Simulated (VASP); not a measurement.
# LuC in VASP: settings compared

LuC is run at these levels: PBEsol, LDA, r2SCAN, PBE; tasks: single point.

Everything below comes from runs of VASP 6.6.1. Logs are shortened: lines on timing, memory, paths and dates and some standing lists are left out, and cuts for length are marked.

## 1. The cell of the first run

Symmetry: P-6m2, No. 187, hexagonal system. Conventional cell: a = 3.473 Å, b = 3.473 Å, c = 2.950 Å, α = 90.00°, β = 90.00°, γ = 120.00°. Within 3.3 Å of Lu (site symmetry -6m2) lie 6 C at 2.49 Å and 2 Lu at 2.95 Å. C (site symmetry -6m2) has 6 Lu at 2.49 Å and 2 C at 2.95 Å within 3.3 Å.

## 2. Single point, PBEsol

File INCAR:

```
SYSTEM = LuC
PREC     = Accurate       ! precision mode
ENCUT    = 520            ! plane-wave cutoff, eV
EDIFF    = 1E-6           ! SCF threshold, eV
ISMEAR   = 0              ! smearing method
SIGMA    = 0.05           ! smearing width, eV
LREAL    = .FALSE.        ! projectors in reciprocal space
LASPH    = .TRUE.         ! aspherical terms in the spheres
NELM     = 60             ! most SCF steps
ALGO     = Normal         ! electronic algorithm
ISIF     = 2              ! what is computed and relaxed
LWAVE    = .FALSE.        ! write WAVECAR
LCHARG   = .FALSE.        ! write CHGCAR
GGA      = PS             ! functional
NBANDS   = 22             ! bands
```

File KPOINTS:

```
regular mesh
0
G
  12 12 10
  0 0 0
```

File POSCAR:

```
LuC
1.0
    3.4726611932      0.0000000000      0.0000000000
   -1.7363305966      3.0074128120      0.0000000000
    0.0000000000      0.0000000000      2.9499970834
Lu C
1 1
Direct
    0.0000000000      0.0000000000      0.0000000000
    0.6666666667      0.3333333333      0.5000000000
```

Potentials or basis: VASP PAW PBE potentials, release 64 (Lu, C).

The run is started by

```bash
cat potpaw_PBE.64/Lu/POTCAR potpaw_PBE.64/C/POTCAR > POTCAR
mpirun -np 1 vasp_std > vasp.out
```

OUTCAR:

```text
SYSTEM = LuC
   PREC = Accurate
   ENCUT = 520
   EDIFF = 1E-6
   ISMEAR = 0
   LREAL = .FALSE.
   LASPH = .TRUE.
   NELM = 60
   ISIF = 2
   GGA = PS

 ion  position               nearest neighbor table
   1  0.000  0.000  0.000-   2 2.49   2 2.49   2 2.49   2 2.49   2 2.49   2 2.49
   2  0.667  0.333  0.500-   1 2.49   1 2.49   1 2.49   1 2.49   1 2.49   1 2.49

  LATTYP: Found a hexagonal cell.
 ALAT       =     3.4726611932
 C/A-ratio  =     0.8494917642

  Lattice vectors:

 A1 = (   3.4726611932,   0.0000000000,   0.0000000000)
 A2 = (  -1.7363305966,   3.0074128120,   0.0000000000)
 A3 = (   0.0000000000,   0.0000000000,   2.9499970834)

Analysis of symmetry for initial positions (statically):
=====================================================================
 Subroutine PRICEL returns:
 Original cell was already a primitive cell.

 Routine SETGRP: Setting up the symmetry group for a
 hexagonal supercell.

 Subroutine GETGRP returns: Found 12 space group operations
 (whereof 12 operations were pure point group operations)
 out of a pool of 24 trial point group operations.

The static configuration has the point symmetry D_3h.

Analysis of symmetry for dynamics (positions and initial velocities):
=====================================================================
 Subroutine PRICEL returns:
 Original cell was already a primitive cell.

 Routine SETGRP: Setting up the symmetry group for a
 hexagonal supercell.

 Subroutine GETGRP returns: Found 12 space group operations
 (whereof 12 operations were pure point group operations)
 out of a pool of 24 trial point group operations.

The dynamic configuration has the point symmetry D_3h.

 Subroutine INISYM returns: Found 12 space group operations
 (whereof 12 operations are pure point group operations),
 and found     1 'primitive' translations

----------------------------------------------------------------------------------------

                                     Primitive cell

  volume of cell :      30.8090

  direct lattice vectors                    reciprocal lattice vectors
     3.472661193  0.000000000  0.000000000     0.287963595  0.166255859  0.000000000
    -1.736330597  3.007412812  0.000000000     0.000000000  0.332511718  0.000000000
     0.000000000  0.000000000  2.949997083     0.000000000  0.000000000  0.338983386

  length of vectors
     3.472661193  3.472661193  2.949997083     0.332511718  0.332511718  0.338983386

  position of ions in fractional coordinates (direct lattice)
     0.000000000  0.000000000  0.000000000
     0.666666667  0.333333333  0.500000000

  ion indices of the primitive-cell ions
   primitive index   ion index
                 1           1
                 2           2

----------------------------------------------------------------------------------------

 KPOINTS: regular mesh

Automatic generation of k-mesh.
 Grid dimensions read from file:
 generate k-points for:   12   12   10

 Generating k-lattice:

  Cartesian coordinates                     Fractional coordinates (reciprocal lattice)
     0.023996966  0.013854655  0.000000000     0.083333333 -0.000000000  0.000000000
     0.000000000  0.027709310  0.000000000     0.000000000  0.083333333  0.000000000
     0.000000000  0.000000000  0.033898339     0.000000000  0.000000000  0.100000000

  Length of vectors
     0.027709310  0.027709310  0.033898339

  Shift w.r.t. Gamma in fractional coordinates (k-lattice)
     0.000000000  0.000000000  0.000000000

 Subroutine IBZKPT returns following result:
 ===========================================

 Found    114 irreducible k-points:

 Following reciprocal coordinates:
            Coordinates               Weight
  0.000000  0.000000  0.000000      1.000000
  0.083333  0.000000  0.000000      6.000000
  0.166667  0.000000  0.000000      6.000000
  0.250000  0.000000  0.000000      6.000000
  0.333333  0.000000  0.000000      6.000000
  0.416667  0.000000  0.000000      6.000000
[... 16 lines left out ...]
  0.250000  0.000000  0.100000     12.000000
  0.333333  0.000000  0.100000     12.000000
 [... further k-points ...]
   k-points           NKPTS =    114   k-points in BZ     NKDIM =    114   number of bands    NBANDS=     22
   number of dos      NEDOS =    301   number of ions     NIONS =      2
   total plane-waves  NPLWV =  18816
   dimension x,y,z NGX =    28 NGY =   28 NGZ =   24
   dimension x,y,z NGXF=    56 NGYF=   56 NGZF=   48
   ions per type =               1   1
   NGX,Y,Z   is equivalent  to a cutoff of  13.40, 13.40, 13.53 a.u.
   NGXF,Y,Z  is equivalent  to a cutoff of  26.81, 26.81, 27.05 a.u.
 SYSTEM =  LuC
   PREC   = accura    normal or accurate (medium, high low for compatibility)
   ISTART =      0    job   : 0-new  1-cont  2-samecut
   ICHARG =      2    charge: 1-file 2-atom 10-const
   ISPIN  =      1    spin polarized calculation?
   LNONCOLLINEAR =      F non collinear calculations
   LSORBIT =      F    spin-orbit coupling
   LASPH  =      T    aspherical Exc in radial PAW
   ENCUT  =  520.0 eV  38.22 Ry    6.18 a.u.   6.46  6.46  5.49*2*pi/ulx,y,z
   NELM   =     60;   NELMIN=  2; NELMDL= -5     # of ELM steps
   EDIFF  = 0.1E-05   stopping-criterion for ELM
   LREAL  =      F    real-space projection
   EDIFFG = 0.1E-04   stopping-criterion for IOM
   NSW    =      0    number of steps for IOM
   IBRION =     -1    ionic relax: 0-MD 1-quasi-New 2-CG
   NFREE  =      0    steps in history (QN), initial steepest desc. (CG)
   ISIF   =      2    stress and relaxation
   ISYM   =      2    0-nonsym 1-usesym 2-fastsym
   POTIM  = 0.5000    time-step for ionic-motion
   TEBEG  =    0.0;   TEEND  =   0.0 temperature during run
   PSTRESS=    0.0 pullay stress
   NELECT =      29.0000    total number of electrons
   NUPDOWN=      -1.0000    fix difference up-down
   EMIN   =  10.00;   EMAX   =-10.00  energy-range for DOS
   EFERMI =   0.00;   METHOD = LEGACY
   ISMEAR =     0;   SIGMA  =   0.05  broadening in eV -4-tet -1-fermi 0-gaus
   EFERMI_NEDOS =   21; number of points for ismear=-14 and -15
   IALGO  =     38    algorithm
   IMIX   =      4    mixing-type and parameters
     AMIX     =   0.40;   BMIX     =  1.00
     AMIX_MAG =   1.60;   BMIX_MAG =  1.00
  volume/ion in A,a.u.               =      15.40       103.95
  Fermi-wavevector in a.u.,A,eV,Ry     =   1.604409  3.031894 35.023150  2.574129
  Thomas-Fermi vector in A             =   2.700918
   LORBIT       =      0    0 simple, 1 ext, 2 COOP (PROOUT), +10 PAW based schemes
   GGA     = PS    functional components
   LHFCALC =     F    Hartree Fock is set to
   AEXX    =    0.0000 exact exchange contribution
   IVDW    =     0    specifies the selected vdW correction
   LEPSILON=     F    determine dielectric tensor
   LRPA    =     F    only Hartree local field effects (RPA)
 non-spin polarized calculation
 Gauss-broadening in eV      SIGMA  =   0.05
  energy-cutoff  :      520.00
  volume of cell :       30.81
 maximum number of plane-waves:       851
 NGX is ok and might be reduce to    28
   NGX = 13   NGY = 13   NGZ = 11

 number of electron      28.9999989 magnetization

 Free energy of the ion-electron system (eV)
  ---------------------------------------------------
  ext. energy  EPLUGINS =         0.00000000
  ---------------------------------------------------
  free energy    TOTEN  =       -13.92400519 eV

  energy without entropy =      -13.91996651  energy(sigma->0) =      -13.92198585

 E-fermi :   2.5850     XC(G=0): -11.9217

 val. band max:        2.5843947401   @ k =   0.2500   0.0833   0.2000
 cond. band min:       2.5856403421   @ k =   0.2500   0.0000   0.0000
 fundamental gap:      0.0012456020
 Fermi energy:         2.5849934866

 k-point     1 :       0.0000    0.0000    0.0000
  band No.  band energies     occupation
      1     -52.1916      2.00000
      2     -22.7340      2.00000
      3     -22.7340      2.00000
      4     -22.4002      2.00000
      5      -7.9633      2.00000
      6      -1.0621      2.00000
[... 14 lines left out ...]
     21      10.5732      0.00000
     22      16.1634      0.00000

 k-point     2 :       0.0833    0.0000    0.0000
  band No.  band energies     occupation
      1     -52.1902      2.00000
      2     -22.7663      2.00000
      3     -22.7410      2.00000
      4     -22.3970      2.00000
      5      -7.8506      2.00000
      6      -1.0679      2.00000
[... 14 lines left out ...]
     21      10.7007      0.00000
     22      16.0601      0.00000

 k-point     3 :       0.1667    0.0000    0.0000
  band No.  band energies     occupation
      1     -52.1865      2.00000
      2     -22.8534      2.00000
      3     -22.7602      2.00000
      4     -22.3881      2.00000
      5      -7.5346      2.00000
      6      -1.0828      2.00000
[... 14 lines left out ...]
     21      11.0009      0.00000
     22      15.9451      0.00000

 k-point     4 :       0.2500    0.0000    0.0000
  band No.  band energies     occupation
      1     -52.1814      2.00000
      2     -22.9692      2.00000
      3     -22.7862      2.00000
      4     -22.3760      2.00000
      5      -7.0796      2.00000
      6      -1.1054      2.00000
[... 14 lines left out ...]
     21      11.3075      0.00000
     22      15.9438      0.00000

 k-point     5 :       0.3333    0.0000    0.0000
  band No.  band energies     occupation
      1     -52.1763      2.00000
      2     -23.0820      2.00000
      3     -22.8120      2.00000
      4     -22.3638      2.00000
      5      -6.5882      2.00000
      6      -1.1419      2.00000
[... 417 lines left out ...]
 k-point    22 :       0.1667    0.0000    0.1000
  band No.  band energies     occupation
      1     -52.1793      2.00000
      2     -22.8396      2.00000
      3     -22.7475      2.00000
      4     -22.5091      2.00000
      5      -7.3597      2.00000
      6      -1.0815      2.00000
[... 14 lines left out ...]
     21      11.3484      0.00000
     22      15.7871      0.00000

 k-point    23 :       0.2500    0.0000    0.1000
  band No.  band energies     occupation
      1     -52.1742      2.00000
      2     -22.9538      2.00000
      3     -22.7731      2.00000
      4     -22.4951      2.00000
      5      -6.9350      2.00000
      6      -1.1065      2.00000
[... 14 lines left out ...]
     21      11.3944      0.00000
     22      15.6767      0.00000

 k-point    24 :       0.3333    0.0000    0.1000
  band No.  band energies     occupation
      1     -52.1692      2.00000
      2     -23.0648      2.00000
      3     -22.7986      2.00000
      4     -22.4811      2.00000
      5      -6.4818      2.00000
      6      -1.1386      2.00000
[... 14 lines left out ...]
     21      12.0475      0.00000
     22      15.6253      0.00000

 [... further k-points ...]
[... 5 lines left out ...]
  --------------------------------------------------------------------------------------
  -------------------------------------------------------------------------------------
  Total       -0.7548555     -0.7548555     -0.9029043      0.0000000      0.0000000      0.0000000
  in kB      -39.2552169    -39.2552169    -46.9542879      0.0000000      0.0000000      0.0000000
  external PRESSURE =     -41.8215739 kB  Pullay stress =       0.0000000 kB

 VOLUME and BASIS-vectors are now :
 -----------------------------------------------------------------------------
  energy-cutoff  :      520.00
  volume of cell :       30.81
      direct lattice vectors                 reciprocal lattice vectors
     3.472661193  0.000000000  0.000000000     0.287963595  0.166255859  0.000000000
    -1.736330597  3.007412812  0.000000000     0.000000000  0.332511718  0.000000000
     0.000000000  0.000000000  2.949997083     0.000000000  0.000000000  0.338983386

 POSITION                                       TOTAL-FORCE (eV/Angst)
 -----------------------------------------------------------------------------------
      0.00000      0.00000      0.00000        -0.000000      0.000000      0.000000
      1.73633      1.00247      1.47500         0.000000     -0.000000      0.000000
 -----------------------------------------------------------------------------------
    total drift:                               -0.000000      0.000000      0.000000

  FREE ENERGIE OF THE ION-ELECTRON SYSTEM (eV)
  ---------------------------------------------------
  free  energy   TOTEN  =       -13.9240051876 eV

  energy  without entropy=      -13.9199665133  energy(sigma->0) =      -13.92198585
```

Wall time 38 s (1 thread of Intel Xeon 6975P-C (Granite Rapids), shared host); peak memory 0.22 GiB.

What came out:

* Free energy: -13.9240 eV
* Pressure: -4.2 GPa

Stress tensor (GPa, compression positive):
```
-3.93  0.00  0.00
 0.00 -3.93  0.00
 0.00  0.00 -4.70
```

Caveat: the PAW data sets were made with another functional, which shifts forces and pressure a little; spin-orbit coupling is left out, which moves the levels of the heavy elements.

## 3. Single point, LDA

File INCAR:

```
SYSTEM = LuC
PREC = Accurate ; ENCUT = 520
EDIFF = 1E-7 ; ISMEAR = 0
SIGMA = 0.05 ; LREAL = .False.
LASPH = .True. ; NELM = 60
ALGO = Normal ; ISIF = 2
LWAVE = .False. ; LCHARG = .False.
GGA = CA ; NBANDS = 22
```

File KPOINTS:

```
regular mesh
0
Gamma
  12 12 10
  0 0 0
```

POSCAR is that of step 2.

Potentials or basis: VASP PAW PBE potentials, release 64 (Lu, C).

The run is started by

```bash
cat potpaw_PBE.64/Lu/POTCAR potpaw_PBE.64/C/POTCAR > POTCAR
mpirun -np 1 vasp_std > vasp.out
```

Run time: 42 s. Hardware: 1 thread of Intel Xeon 6975P-C (Granite Rapids), shared host; peak memory 0.2 GiB.

Results (log left out):

```
Free energy : -14.6563 eV
Pressure    : -7.8 GPa
```

Stress tensor (GPa, compression positive):
```
-7.20  0.00  0.00
 0.00 -7.20  0.00
 0.00  0.00 -8.87
```

Levels at points of the mesh, in eV from the Fermi level:
```
           k point  band 10  band 11  band 12  band 13  band 14  band 15  band 16  band 17  band 18  band 19
(0.00, 0.00, 0.00)    -3.62    -3.62    -3.58    -0.67    -0.67     0.64     2.35     4.51     7.42     7.42
(0.50, 0.00, 0.00)    -3.61    -3.60    -3.58    -3.43     0.67     0.77     1.01     6.11     7.28     7.37
(0.00, 0.00, 0.50)    -3.58    -3.58    -3.58    -3.56     0.30     0.30     3.90     3.90     5.77     5.77
(0.50, 0.00, 0.50)    -3.65    -3.61    -3.58    -2.54    -1.27    -1.19     3.01     7.08     7.75     8.75
```

Caveat: the PAW data sets were made with another functional, which shifts forces and pressure a little; spin-orbit coupling is left out, which moves the levels of the heavy elements.

[end of part 1 of 3]
